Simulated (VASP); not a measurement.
# La2FeCo2C (Immm) in VASP: notebook

La2FeCo2C is run at these levels: PBE; tasks: single point.

Program: VASP 6.6.1. These are calculated values, not measurements. Logs are shortened: lines on timing, memory, paths and dates and some standing lists are left out, and cuts for length are marked.

### 1 The cell of the first run

The structure is orthorhombic, space group Immm (No. 71). The conventional cell has a = 4.075 Å, b = 5.948 Å, c = 8.946 Å, α = 90.00°, β = 90.00°, γ = 90.00°. Within 3.5 Å of La (site symmetry mm2) lie 2 C at 2.67 Å and 6 Co at 3.00 to 3.20 Å and 4 Fe at 3.42 to 3.44 Å and 1 La at 3.46 Å. Co (site symmetry m2m) has 1 C at 1.76 Å and 2 Fe at 2.37 Å and 1 Co at 2.42 Å within 2.5 Å. Within 3.1 Å of Fe (site symmetry mmm) lie 4 Co at 2.37 Å. Within 2.3 Å of C (site symmetry mmm) lie 2 Co at 1.76 Å.

### 2 Single point, PBE

INCAR

```
PREC     = Accurate       # precision mode
ENCUT    = 600            # plane-wave cutoff, eV
EDIFF    = 1E-6           # SCF threshold, eV
ISMEAR   = 0              # smearing method
SIGMA    = 0.0121         # smearing width, eV
LREAL    = False          # projectors in reciprocal space
LASPH    = True           # aspherical terms in the spheres
NELM     = 200            # most SCF steps
ALGO     = Normal         # electronic algorithm
ISIF     = 2              # what is computed and relaxed
LWAVE    = False          # write WAVECAR
LCHARG   = True           # write CHGCAR
GGA      = PE             # functional
LELF     = True           # ELF
LVHAR    = True         
NBANDS   = 47             # bands
GGA_COMPAT= False        
LMAXMIX  = 6              # l up to which the mixer works
```

KPOINTS

```
Automatic mesh
0
Gamma
  5 5 5
```

POSCAR

```
La2FeCo2C
1.0
   -2.0373043690      2.9738102984      4.4727553470
    4.0746087381      0.0000000000      0.0000000000
    2.0373043690      2.9738102984     -4.4727553470
La Co Fe C
2 2 1 1
Direct
    0.3065386310      0.8065386310      0.6934613690
    0.6934613690      0.1934613690      0.3065386310
    0.7964673687      0.5000000000      0.7964673687
    0.2035326313      0.5000000000      0.2035326313
    0.0000000000      0.0000000000      0.0000000000
    0.5000000000      0.5000000000      0.5000000000
```

Potentials or basis: VASP PAW PBE potentials, release 64 (La, Co_sv, Fe_sv, C).

Command:

```sh
$ cat potpaw_PBE.64/La/POTCAR potpaw_PBE.64/Co_sv/POTCAR potpaw_PBE.64/Fe_sv/POTCAR potpaw_PBE.64/C/POTCAR > POTCAR
$ mpirun -np 1 vasp_std > vasp.out
```

OUTCAR:

```text
PREC = Accurate
   ENCUT = 600
   EDIFF = 1E-6
   ISMEAR = 0
   LREAL = False
   LASPH = True
   NELM = 200
   ISIF = 2
   GGA = PE

 ion  position               nearest neighbor table
   1  0.307  0.807  0.693-   6 2.67   6 2.67   4 3.00   3 3.00   2 3.46
   2  0.693  0.193  0.307-   6 2.67   6 2.67   3 3.00   4 3.00   1 3.46
   3  0.796  0.500  0.796-   6 1.76   5 2.37   5 2.37   4 2.42   1 3.00   2 3.00
   4  0.204  0.500  0.204-   6 1.76   5 2.37   5 2.37   3 2.42   1 3.00   2 3.00
   5  0.000  0.000  0.000-   3 2.37   4 2.37   3 2.37   4 2.37
   6  0.500  0.500  0.500-   3 1.76   4 1.76   1 2.67   2 2.67   2 2.67   1 2.67

  LATTYP: Found a body centered orthorhombic cell.
 ALAT       =     4.0746087381
 B/A-ratio  =     1.4596789481
 C/A-ratio  =     2.1954281427

  Lattice vectors:

 A1 = (  -2.0373043690,   2.9738102984,   4.4727553470)
 A2 = (   2.0373043691,  -2.9738102984,   4.4727553470)
 A3 = (   2.0373043690,   2.9738102984,  -4.4727553470)

Analysis of symmetry for initial positions (statically):
=====================================================================
 Subroutine PRICEL returns:
 Original cell was already a primitive cell.

 Routine SETGRP: Setting up the symmetry group for a
 body centered orthorhombic supercell.

 Subroutine GETGRP returns: Found  8 space group operations
 (whereof  8 operations were pure point group operations)
 out of a pool of  8 trial point group operations.

The static configuration has the point symmetry D_2h.

Analysis of symmetry for dynamics (positions and initial velocities):
=====================================================================
 Subroutine PRICEL returns:
 Original cell was already a primitive cell.

 Routine SETGRP: Setting up the symmetry group for a
 body centered orthorhombic supercell.

 Subroutine GETGRP returns: Found  8 space group operations
 (whereof  8 operations were pure point group operations)
 out of a pool of  8 trial point group operations.

The dynamic configuration has the point symmetry D_2h.

 Subroutine INISYM returns: Found  8 space group operations
 (whereof  8 operations are pure point group operations),
 and found     1 'primitive' translations

----------------------------------------------------------------------------------------

                                     Primitive cell

  volume of cell :     108.3938

  direct lattice vectors                    reciprocal lattice vectors
    -2.037304369  2.973810298  4.472755347     0.000000000  0.168134464  0.111787916
     4.074608738  0.000000000  0.000000000     0.245422337  0.000000000  0.111787916
     2.037304369  2.973810298 -4.472755347     0.000000000  0.168134464 -0.111787916

  length of vectors
     5.744536289  4.074608738  5.744536289     0.201905265  0.269682520  0.201905265

  position of ions in fractional coordinates (direct lattice)
     0.306538631  0.806538631  0.693461369
     0.693461369  0.193461369  0.306538631
     0.796467369  0.500000000  0.796467369
     0.203532631  0.500000000  0.203532631
     0.000000000  0.000000000  0.000000000
     0.500000000  0.500000000  0.500000000

  ion indices of the primitive-cell ions
   primitive index   ion index
                 1           1
                 2           2
                 3           3
                 4           4
                 5           5
                 6           6

----------------------------------------------------------------------------------------

 KPOINTS: Automatic mesh

Automatic generation of k-mesh.
 Grid dimensions read from file:
 generate k-points for:    5    5    5

 Generating k-lattice:

  Cartesian coordinates                     Fractional coordinates (reciprocal lattice)
     0.000000000  0.033626893  0.022357583     0.200000000  0.000000000  0.000000000
     0.049084467  0.000000000  0.022357583     0.000000000  0.200000000 -0.000000000
     0.000000000  0.033626893 -0.022357583     0.000000000  0.000000000  0.200000000

  Length of vectors
     0.040381053  0.053936504  0.040381053

  Shift w.r.t. Gamma in fractional coordinates (k-lattice)
     0.000000000  0.000000000  0.000000000

 Subroutine IBZKPT returns following result:
 ===========================================

 Found     27 irreducible k-points:

 Following reciprocal coordinates:
            Coordinates               Weight
  0.000000  0.000000  0.000000      1.000000
  0.200000  0.000000  0.000000      4.000000
  0.400000  0.000000 -0.000000      4.000000
  0.000000  0.200000  0.000000      4.000000
  0.200000  0.200000  0.000000      8.000000
  0.400000  0.200000  0.000000      8.000000
[... 16 lines left out ...]
 -0.400000 -0.200000  0.200000      8.000000
 -0.200000 -0.200000  0.200000      4.000000
 [... further k-points ...]
   k-points           NKPTS =     27   k-points in BZ     NKDIM =     27   number of bands    NBANDS=     47
   number of dos      NEDOS =    301   number of ions     NIONS =      6
   total plane-waves  NPLWV =  82944
   dimension x,y,z NGX =    48 NGY =   36 NGZ =   48
   dimension x,y,z NGXF=    96 NGYF=   72 NGZF=   96
   ions per type =               2   2   1   1
   NGX,Y,Z   is equivalent  to a cutoff of  13.89, 14.69, 13.89 a.u.
   NGXF,Y,Z  is equivalent  to a cutoff of  27.78, 29.38, 27.78 a.u.
 SYSTEM =  unknown system
   PREC   = accura    normal or accurate (medium, high low for compatibility)
   ISTART =      0    job   : 0-new  1-cont  2-samecut
   ICHARG =      2    charge: 1-file 2-atom 10-const
   ISPIN  =      1    spin polarized calculation?
   LNONCOLLINEAR =      F non collinear calculations
   LSORBIT =      F    spin-orbit coupling
   LASPH  =      T    aspherical Exc in radial PAW
   ENCUT  =  600.0 eV  44.10 Ry    6.64 a.u.  11.47  8.14 11.47*2*pi/ulx,y,z
   NELM   =    200;   NELMIN=  2; NELMDL= -5     # of ELM steps
   EDIFF  = 0.1E-05   stopping-criterion for ELM
   LREAL  =      F    real-space projection
   EDIFFG = 0.1E-04   stopping-criterion for IOM
   NSW    =      0    number of steps for IOM
   IBRION =     -1    ionic relax: 0-MD 1-quasi-New 2-CG
   NFREE  =      0    steps in history (QN), initial steepest desc. (CG)
   ISIF   =      2    stress and relaxation
   ISYM   =      2    0-nonsym 1-usesym 2-fastsym
   POTIM  = 0.5000    time-step for ionic-motion
   TEBEG  =    0.0;   TEEND  =   0.0 temperature during run
   PSTRESS=    0.0 pullay stress
   NELECT =      76.0000    total number of electrons
   NUPDOWN=      -1.0000    fix difference up-down
   EMIN   =  10.00;   EMAX   =-10.00  energy-range for DOS
   EFERMI =   0.00;   METHOD = LEGACY
   ISMEAR =     0;   SIGMA  =   0.01  broadening in eV -4-tet -1-fermi 0-gaus
   EFERMI_NEDOS =   21; number of points for ismear=-14 and -15
   IALGO  =     38    algorithm
   IMIX   =      4    mixing-type and parameters
     AMIX     =   0.40;   BMIX     =  1.00
     AMIX_MAG =   1.60;   BMIX_MAG =  1.00
  volume/ion in A,a.u.               =      18.07       121.91
  Fermi-wavevector in a.u.,A,eV,Ry     =   1.454380  2.748380 28.779335  2.115221
  Thomas-Fermi vector in A             =   2.571537
   LORBIT       =      0    0 simple, 1 ext, 2 COOP (PROOUT), +10 PAW based schemes
   GGA     = PE    functional components
   LHFCALC =     F    Hartree Fock is set to
   AEXX    =    0.0000 exact exchange contribution
   IVDW    =     0    specifies the selected vdW correction
   LEPSILON=     F    determine dielectric tensor
   LRPA    =     F    only Hartree local field effects (RPA)
 non-spin polarized calculation
 Gauss-broadening in eV      SIGMA  =   0.01
  energy-cutoff  :      600.00
  volume of cell :      108.39
 maximum number of plane-waves:      3634
 NGX is ok and might be reduce to    48
   NGX = 23   NGY = 17   NGZ = 23

 number of electron      76.0000034 magnetization

 Free energy of the ion-electron system (eV)
  ---------------------------------------------------
  ext. energy  EPLUGINS =         0.00000000
  ---------------------------------------------------
  free energy    TOTEN  =       -41.78075194 eV

  energy without entropy =      -41.78053251  energy(sigma->0) =      -41.78064223

 E-fermi :   9.3967     XC(G=0): -11.2371

 val. band max:        9.3909940338   @ k =  -0.2000   0.2000  -0.0000
 cond. band min:       9.4150787821   @ k =  -0.4000   0.4000   0.0000
 fundamental gap:      0.0240847484
 Fermi energy:         9.3966780905

 k-point     1 :       0.0000    0.0000    0.0000
  band No.  band energies     occupation
      1     -85.6248      2.00000
      2     -85.6117      2.00000
      3     -77.1984      2.00000
      4     -49.2802      2.00000
      5     -49.1677      2.00000
      6     -48.7824      2.00000
[... 39 lines left out ...]
     46      11.6790      0.00000
     47      11.7058      0.00000

 k-point     2 :       0.2000    0.0000    0.0000
  band No.  band energies     occupation
      1     -85.6249      2.00000
      2     -85.6117      2.00000
      3     -77.1984      2.00000
      4     -49.2800      2.00000
      5     -49.1677      2.00000
      6     -48.7823      2.00000
[... 39 lines left out ...]
     46      11.5379      0.00000
     47      11.5540      0.00000

 k-point     3 :       0.4000    0.0000   -0.0000
  band No.  band energies     occupation
      1     -85.6249      2.00000
      2     -85.6117      2.00000
      3     -77.1984      2.00000
      4     -49.2802      2.00000
      5     -49.1676      2.00000
      6     -48.7822      2.00000
[... 39 lines left out ...]
     46      11.5006      0.00000
     47      11.5780      0.00000

 k-point     4 :       0.0000    0.2000    0.0000
  band No.  band energies     occupation
      1     -85.6248      2.00000
      2     -85.6117      2.00000
      3     -77.1984      2.00000
      4     -49.2809      2.00000
      5     -49.1676      2.00000
      6     -48.7810      2.00000
[... 939 lines left out ...]
     46      11.1641      0.00000
     47      11.6273      0.00000

 k-point    23 :      -0.4000   -0.2000    0.2000
  band No.  band energies     occupation
      1     -85.6248      2.00000
      2     -85.6117      2.00000
      3     -77.1984      2.00000
      4     -49.2808      2.00000
      5     -49.1674      2.00000
      6     -48.7809      2.00000
[... 39 lines left out ...]
     46      11.5753      0.00000
     47      11.6932      0.00000

 k-point    24 :      -0.2000   -0.2000    0.2000
  band No.  band energies     occupation
      1     -85.6248      2.00000
      2     -85.6117      2.00000
      3     -77.1984      2.00000
      4     -49.2809      2.00000
      5     -49.1675      2.00000
      6     -48.7812      2.00000
[... 39 lines left out ...]
     46      11.5851      0.00000
     47      11.6358      0.00000

 [... further k-points ...]

------------------------ aborting loop because EDIFF is reached ----------------------------------------

  FORCE on cell =-STRESS in cart. coord.  units (eV):
  Direction    XX          YY          ZZ          XY          YZ          ZX
  --------------------------------------------------------------------------------------
  -------------------------------------------------------------------------------------
  Total       -0.8162122     -0.7376792     -0.7825144     -0.0000000      0.0000000     -0.0000000
  in kB      -12.0645007    -10.9036980    -11.5664105     -0.0000000      0.0000000     -0.0000000
  external PRESSURE =     -11.5115364 kB  Pullay stress =       0.0000000 kB

 VOLUME and BASIS-vectors are now :
 -----------------------------------------------------------------------------
  energy-cutoff  :      600.00
  volume of cell :      108.39
      direct lattice vectors                 reciprocal lattice vectors
    -2.037304369  2.973810298  4.472755347     0.000000000  0.168134464  0.111787916
     4.074608738  0.000000000  0.000000000     0.245422337  0.000000000  0.111787916
     2.037304369  2.973810298 -4.472755347     0.000000000  0.168134464 -0.111787916

 POSITION                                       TOTAL-FORCE (eV/Angst)
 -----------------------------------------------------------------------------------
      4.07461      2.97381     -1.73061        -0.000000      0.000000     -0.001664
      0.00000      2.97381      1.73061         0.000000      0.000000      0.001664
      2.03730      4.73709      0.00000         0.000000      0.024817      0.000000
      2.03730      1.21053      0.00000         0.000000     -0.024817      0.000000
      0.00000      0.00000      0.00000         0.000000      0.000000      0.000000
      2.03730      2.97381      0.00000        -0.000000      0.000000     -0.000000
 -----------------------------------------------------------------------------------
    total drift:                               -0.000000     -0.000000      0.000000

  FREE ENERGIE OF THE ION-ELECTRON SYSTEM (eV)
  ---------------------------------------------------
  free  energy   TOTEN  =       -41.7807519436 eV

  energy  without entropy=      -41.7805325078  energy(sigma->0) =      -41.78064223
```

Run time: 7.3 min. Hardware: 1 thread of Intel Xeon Platinum 8259CL at 2.50GHz (Skylake/Cascade Lake), shared host; peak memory 0.4 GiB.

What came out:

* Free energy: -41.7808 eV
* Pressure: -1.2 GPa
* Largest force: 0.025 eV/Å
* Band gap on the k mesh: zero (bands 38 and 39 overlap by 0.30 eV)

Forces in eV/Å, atoms in the order of the input:
```
La   0.000  0.000 -0.002
La   0.000  0.000  0.002
Co   0.000  0.025  0.000
Co   0.000 -0.025  0.000
Fe   0.000  0.000  0.000
C    0.000  0.000  0.000
```

Caveat: spin-orbit coupling is left out, which moves the levels of the heavy elements; the run has no spin polarisation.

### 3 Single point, PBE

INCAR

```
PREC = Accurate
ENCUT = 600
EDIFF = 1E-6
ISMEAR = 0
SIGMA = 0.0121
LREAL = F
LASPH = T
NELM = 200
ALGO = Normal
ISIF = 2
LWAVE = F
LCHARG = F
GGA = PE
NBANDS = 47
GGA_COMPAT = F
LMAXMIX = 6
```

KPOINTS is that of step 2.

POSCAR

```
La2FeCo2C
1.0
   -2.0373046678      2.9738106400      4.4727542349
    4.0746093355      0.0000000000      0.0000000000
    2.0373046678      2.9738106400     -4.4727542349
La Co Fe C
2 2 1 1
Direct
    0.3065386164      0.8065386164      0.6934613836
    0.6934613836      0.1934613836      0.3065386164
    0.7964673142      0.5000000000      0.7964673142
    0.2035326858      0.5000000000      0.2035326858
    0.0000000000      0.0000000000      0.0000000000
    0.5000000000      0.5000000000      0.5000000000
```

Potentials or basis: VASP PAW PBE potentials, release 64 (La, Co_sv, Fe_sv, C).

Command:

```sh
$ cat potpaw_PBE.64/La/POTCAR potpaw_PBE.64/Co_sv/POTCAR potpaw_PBE.64/Fe_sv/POTCAR potpaw_PBE.64/C/POTCAR > POTCAR
$ mpirun -np 1 vasp_std > vasp.out
```

It took 4.7 min on 1 thread of Intel Xeon Platinum 8488C (Sapphire Rapids), shared host; peak memory 0.4 GiB.

It converged, with:

```yaml
Free_energy: -41.7808 eV
Pressure: -1.2 GPa
Largest_force: 0.025 eV/Å
Band_gap_on_the_k_mesh: zero (bands 38 and 39 overlap by 0.30 eV)
```

Forces in eV/Å, atoms in the order of the input:
```
La   0.000  0.000 -0.002
La   0.000  0.000  0.002
Co   0.000  0.025  0.000
Co   0.000 -0.025  0.000
Fe   0.000  0.000  0.000
C    0.000  0.000  0.000
```

Stress tensor (GPa, compression positive):
```
-1.22  0.00  0.00
 0.00 -1.10  0.00
 0.00  0.00 -1.17
```

Levels at points of the mesh, in eV from the Fermi level:
```tsv
k point	band 34	band 35	band 36	band 37	band 38	band 39	band 40	band 41	band 42	band 43
(0.00, 0.00, 0.00)	-1.24	-1.08	-0.96	-0.62	-0.56	-0.08	0.03	0.33	0.65	1.56
```

Caveat: spin-orbit coupling is left out, which moves the levels of the heavy elements; the run has no spin polarisation.
